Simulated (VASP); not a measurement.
# PbS (Pm-3m) in VASP: single point with LDA

Aim: the single point of PbS with LDA.

Everything below comes from runs of VASP 6.6.1. Logs are shortened: lines on timing, memory, paths and dates and some standing lists are left out, and cuts for length are marked.

**1. The cell of the first run**

The structure is cubic, space group Pm-3m (No. 221). The conventional cell has a = 3.361 Å, b = 3.361 Å, c = 3.361 Å, α = 90.00°, β = 90.00°, γ = 90.00°. Pb (site symmetry m-3m) has 8 S at 2.91 Å and 6 Pb at 3.36 Å within 3.8 Å. Within 3.8 Å of S (site symmetry m-3m) lie 8 Pb at 2.91 Å and 6 S at 3.36 Å.

**2. Single point, LDA (strain -0.080 along x and y, -0.080 along z)**

INCAR

```
SYSTEM = PbS
PREC = Accurate
ENCUT = 520
EDIFF = 1E-6
ISMEAR = 0
SIGMA = 0.15
LREAL = .False.
LASPH = .True.
NELM = 60
ALGO = Normal
ISIF = 2
LWAVE = .False.
LCHARG = .False.
GGA = CA
NBANDS = 17
```

KPOINTS

```
Automatic mesh
0
Gamma
  14 14 14
  0 0 0
```

POSCAR

```
PbS
1.0
    3.3613662800      0.0000000000      0.0000000000
    0.0000000000      3.3613662800      0.0000000000
    0.0000000000      0.0000000000      3.3613662800
Pb S
1 1
Direct
    0.0000000000      0.0000000000      0.0000000000
    0.5000000000      0.5000000000      0.5000000000
```

Potentials or basis: VASP PAW LDA potentials, release 64 (Pb_d, S).

Run with:

```bash
$ cat potpaw_LDA.64/Pb_d/POTCAR potpaw_LDA.64/S/POTCAR > POTCAR
$ mpirun -np 1 vasp_std > vasp.out
```

OUTCAR:

```text
SYSTEM = PbS
   PREC = Accurate
   ENCUT = 520
   EDIFF = 1E-6
   ISMEAR = 0
   LREAL = .False.
   LASPH = .True.
   NELM = 60
   ISIF = 2
   GGA = CA

 ion  position               nearest neighbor table
   1  0.000  0.000  0.000-   2 2.91   2 2.91   2 2.91   2 2.91   2 2.91   2 2.91   2 2.91   2 2.91

   2  0.500  0.500  0.500-   1 2.91   1 2.91   1 2.91   1 2.91   1 2.91   1 2.91   1 2.91   1 2.91

  LATTYP: Found a simple cubic cell.
 ALAT       =     3.3613662800

  Lattice vectors:

 A1 = (   3.3613662800,   0.0000000000,   0.0000000000)
 A2 = (   0.0000000000,   3.3613662800,   0.0000000000)
 A3 = (   0.0000000000,   0.0000000000,   3.3613662800)

Analysis of symmetry for initial positions (statically):
=====================================================================
 Subroutine PRICEL returns:
 Original cell was already a primitive cell.

 Routine SETGRP: Setting up the symmetry group for a
 simple cubic supercell.

 Subroutine GETGRP returns: Found 48 space group operations
 (whereof 48 operations were pure point group operations)
 out of a pool of 48 trial point group operations.

The static configuration has the point symmetry O_h .

Analysis of symmetry for dynamics (positions and initial velocities):
=====================================================================
 Subroutine PRICEL returns:
 Original cell was already a primitive cell.

 Routine SETGRP: Setting up the symmetry group for a
 simple cubic supercell.

 Subroutine GETGRP returns: Found 48 space group operations
 (whereof 48 operations were pure point group operations)
 out of a pool of 48 trial point group operations.

The dynamic configuration has the point symmetry O_h .

 Subroutine INISYM returns: Found 48 space group operations
 (whereof 48 operations are pure point group operations),
 and found     1 'primitive' translations

----------------------------------------------------------------------------------------

                                     Primitive cell

  volume of cell :      37.9793

  direct lattice vectors                    reciprocal lattice vectors
     3.361366280  0.000000000  0.000000000     0.297498076  0.000000000  0.000000000
     0.000000000  3.361366280  0.000000000     0.000000000  0.297498076  0.000000000
     0.000000000  0.000000000  3.361366280     0.000000000  0.000000000  0.297498076

  length of vectors
     3.361366280  3.361366280  3.361366280     0.297498076  0.297498076  0.297498076

  position of ions in fractional coordinates (direct lattice)
     0.000000000  0.000000000  0.000000000
     0.500000000  0.500000000  0.500000000

  ion indices of the primitive-cell ions
   primitive index   ion index
                 1           1
                 2           2

----------------------------------------------------------------------------------------

 KPOINTS: Automatic mesh

Automatic generation of k-mesh.
 Grid dimensions read from file:
 generate k-points for:   14   14   14

 Generating k-lattice:

  Cartesian coordinates                     Fractional coordinates (reciprocal lattice)
     0.021249863  0.000000000  0.000000000     0.071428571  0.000000000  0.000000000
     0.000000000  0.021249863  0.000000000     0.000000000  0.071428571  0.000000000
     0.000000000  0.000000000  0.021249863     0.000000000  0.000000000  0.071428571

  Length of vectors
     0.021249863  0.021249863  0.021249863

  Shift w.r.t. Gamma in fractional coordinates (k-lattice)
     0.000000000  0.000000000  0.000000000

 Subroutine IBZKPT returns following result:
 ===========================================

 Found    120 irreducible k-points:

 Following reciprocal coordinates:
            Coordinates               Weight
  0.000000  0.000000  0.000000      1.000000
  0.071429  0.000000  0.000000      6.000000
  0.142857  0.000000  0.000000      6.000000
  0.214286  0.000000  0.000000      6.000000
  0.285714  0.000000  0.000000      6.000000
  0.357143  0.000000  0.000000      6.000000
[... 16 lines left out ...]
  0.285714  0.214286  0.000000     24.000000
  0.357143  0.214286  0.000000     24.000000
 [... further k-points ...]
   k-points           NKPTS =    120   k-points in BZ     NKDIM =    120   number of bands    NBANDS=     17
   number of dos      NEDOS =    301   number of ions     NIONS =      2
   total plane-waves  NPLWV =  21952
   dimension x,y,z NGX =    28 NGY =   28 NGZ =   28
   dimension x,y,z NGXF=    56 NGYF=   56 NGZF=   56
   ions per type =               1   1
   NGX,Y,Z   is equivalent  to a cutoff of  13.85, 13.85, 13.85 a.u.
   NGXF,Y,Z  is equivalent  to a cutoff of  27.70, 27.70, 27.70 a.u.
 SYSTEM =  PbS
   PREC   = accura    normal or accurate (medium, high low for compatibility)
   ISTART =      0    job   : 0-new  1-cont  2-samecut
   ICHARG =      2    charge: 1-file 2-atom 10-const
   ISPIN  =      1    spin polarized calculation?
   LNONCOLLINEAR =      F non collinear calculations
   LSORBIT =      F    spin-orbit coupling
   LASPH  =      T    aspherical Exc in radial PAW
   ENCUT  =  520.0 eV  38.22 Ry    6.18 a.u.   6.25  6.25  6.25*2*pi/ulx,y,z
   NELM   =     60;   NELMIN=  2; NELMDL= -5     # of ELM steps
   EDIFF  = 0.1E-05   stopping-criterion for ELM
   LREAL  =      F    real-space projection
   EDIFFG = 0.1E-04   stopping-criterion for IOM
   NSW    =      0    number of steps for IOM
   IBRION =     -1    ionic relax: 0-MD 1-quasi-New 2-CG
   NFREE  =      0    steps in history (QN), initial steepest desc. (CG)
   ISIF   =      2    stress and relaxation
   ISYM   =      2    0-nonsym 1-usesym 2-fastsym
   POTIM  = 0.5000    time-step for ionic-motion
   TEBEG  =    0.0;   TEEND  =   0.0 temperature during run
   PSTRESS=    0.0 pullay stress
   NELECT =      20.0000    total number of electrons
   NUPDOWN=      -1.0000    fix difference up-down
   EMIN   =  10.00;   EMAX   =-10.00  energy-range for DOS
   EFERMI =   0.00;   METHOD = LEGACY
   ISMEAR =     0;   SIGMA  =   0.15  broadening in eV -4-tet -1-fermi 0-gaus
   EFERMI_NEDOS =   21; number of points for ismear=-14 and -15
   IALGO  =     38    algorithm
   IMIX   =      4    mixing-type and parameters
     AMIX     =   0.40;   BMIX     =  1.00
     AMIX_MAG =   1.60;   BMIX_MAG =  1.00
  volume/ion in A,a.u.               =      18.99       128.15
  Fermi-wavevector in a.u.,A,eV,Ry     =   1.322013  2.498242 23.779145  1.747718
  Thomas-Fermi vector in A             =   2.451725
   LORBIT       =      0    0 simple, 1 ext, 2 COOP (PROOUT), +10 PAW based schemes
   GGA     = CA    functional components
   LHFCALC =     F    Hartree Fock is set to
   AEXX    =    0.0000 exact exchange contribution
   IVDW    =     0    specifies the selected vdW correction
   LEPSILON=     F    determine dielectric tensor
   LRPA    =     F    only Hartree local field effects (RPA)
 non-spin polarized calculation
 Gauss-broadening in eV      SIGMA  =   0.15
  energy-cutoff  :      520.00
  volume of cell :       37.98
 maximum number of plane-waves:      1064
 NGX is ok and might be reduce to    28

 number of electron      20.0000006 magnetization

 Free energy of the ion-electron system (eV)
  ---------------------------------------------------
  ext. energy  EPLUGINS =         0.00000000
  ---------------------------------------------------
  free energy    TOTEN  =        -9.29561696 eV

  energy without entropy =       -9.28537141  energy(sigma->0) =       -9.29049419

 E-fermi :   9.2874     XC(G=0): -11.7011

 val. band max:        9.2848810482   @ k =   0.3571   0.0714   0.0714
 cond. band min:       9.3287918535   @ k =   0.4286   0.0714   0.0000
 fundamental gap:      0.0439108053
 Fermi energy:         9.2873515627

 k-point     1 :       0.0000    0.0000    0.0000
  band No.  band energies     occupation
      1      -7.8517      2.00000
      2      -7.8517      2.00000
      3      -7.4070      2.00000
      4      -7.4070      2.00000
      5      -7.4070      2.00000
      6      -6.0326      2.00000
[... 9 lines left out ...]
     16      22.7177      0.00000
     17      22.7177      0.00000

 k-point     2 :       0.0714    0.0000    0.0000
  band No.  band energies     occupation
      1      -7.8502      2.00000
      2      -7.8354      2.00000
      3      -7.4145      2.00000
      4      -7.4145      2.00000
      5      -7.4063      2.00000
      6      -5.9714      2.00000
[... 9 lines left out ...]
     16      22.6235      0.00000
     17      22.6668      0.00000

 k-point     3 :       0.1429    0.0000    0.0000
  band No.  band energies     occupation
      1      -7.8461      2.00000
      2      -7.7902      2.00000
      3      -7.4352      2.00000
      4      -7.4352      2.00000
      5      -7.4042      2.00000
      6      -5.7888      2.00000
[... 9 lines left out ...]
     16      22.6233      0.00000
     17      22.6448      0.00000

 k-point     4 :       0.2143    0.0000    0.0000
  band No.  band energies     occupation
      1      -7.8400      2.00000
      2      -7.7264      2.00000
      3      -7.4650      2.00000
      4      -7.4650      2.00000
      5      -7.4011      2.00000
      6      -5.4894      2.00000
[... 9 lines left out ...]
     16      21.6001      0.00000
     17      22.5180      0.00000
[... 343 lines left out ...]
      1      -7.7760      2.00000
      2      -7.6427      2.00000
      3      -7.5736      2.00000
      4      -7.4613      2.00000
      5      -7.4516      2.00000
      6      -4.9172      2.00000
[... 9 lines left out ...]
     16      20.3485      0.00000
     17      21.1294      0.00000

 k-point    23 :       0.2857    0.2143    0.0000
  band No.  band energies     occupation
      1      -7.7600      2.00000
      2      -7.6286      2.00000
      3      -7.5760      2.00000
      4      -7.4883      2.00000
      5      -7.4508      2.00000
      6      -4.5097      2.00000
[... 9 lines left out ...]
     16      20.1649      0.00000
     17      21.1604      0.00000

 k-point    24 :       0.3571    0.2143    0.0000
  band No.  band energies     occupation
      1      -7.7496      2.00000
      2      -7.6750      2.00000
      3      -7.5158      2.00000
      4      -7.5129      2.00000
      5      -7.4468      2.00000
      6      -4.0461      2.00000
[... 9 lines left out ...]
     16      21.2100      0.00000
     17      21.4816      0.00000

 [... further k-points ...]

------------------------ aborting loop because EDIFF is reached ----------------------------------------

  FORCE on cell =-STRESS in cart. coord.  units (eV):
  Direction    XX          YY          ZZ          XY          YZ          ZX
  --------------------------------------------------------------------------------------
  -------------------------------------------------------------------------------------
  Total        3.7013632      3.7013632      3.7013632      0.0000000     -0.0000000      0.0000000
  in kB      156.1438095    156.1438095    156.1438095      0.0000000     -0.0000000      0.0000000
  external PRESSURE =     156.1438095 kB  Pullay stress =       0.0000000 kB

 VOLUME and BASIS-vectors are now :
 -----------------------------------------------------------------------------
  energy-cutoff  :      520.00
  volume of cell :       37.98
      direct lattice vectors                 reciprocal lattice vectors
     3.361366280  0.000000000  0.000000000     0.297498076  0.000000000  0.000000000
     0.000000000  3.361366280  0.000000000     0.000000000  0.297498076  0.000000000
     0.000000000  0.000000000  3.361366280     0.000000000  0.000000000  0.297498076

 POSITION                                       TOTAL-FORCE (eV/Angst)
 -----------------------------------------------------------------------------------
      0.00000      0.00000      0.00000         0.000000      0.000000      0.000000
      1.68068      1.68068      1.68068         0.000000      0.000000      0.000000
 -----------------------------------------------------------------------------------
    total drift:                               -0.000000      0.000000      0.000000

  FREE ENERGIE OF THE ION-ELECTRON SYSTEM (eV)
  ---------------------------------------------------
  free  energy   TOTEN  =        -9.2956169614 eV

  energy  without entropy=       -9.2853714143  energy(sigma->0) =       -9.29049419
```

Wall time 26 s (1 thread of Intel Xeon 6975P-C (Granite Rapids), shared host); peak memory 0.19 GiB.

What came out:

| Quantity | Value |
| --- | --- |
| Free energy | -9.2956 eV |
| Pressure | 15.6 GPa |
| Band gap on the k mesh | zero (bands 10 and 11 overlap by 1.99 eV) |

Levels at points of the mesh, in eV from the Fermi level:
| k point | band 8 | band 9 | band 10 | band 11 | band 12 | band 13 |
| --- | --- | --- | --- | --- | --- | --- |
| (0.00, 0.00, 0.00) | -2.49 | -2.49 | -2.49 | 4.94 | 4.94 | 8.36 |
| (0.50, 0.00, 0.00) | -0.83 | -0.83 | 0.48 | 0.55 | 4.07 | 4.07 |
| (0.50, 0.50, 0.00) | -6.29 | -6.29 | -0.69 | 4.94 | 4.94 | 7.39 |
| (0.50, 0.50, 0.50) | -3.41 | -3.41 | -3.41 | -1.51 | -1.51 | -1.51 |

Caveat: the cell differs from its parent crystal (strain -0.080 along x and y, -0.080 along z); the cell stands under pressure; spin-orbit coupling is left out, which moves the levels of the heavy elements.

The gap in the log of VASP goes by the Fermi energy; the results here count the filled bands.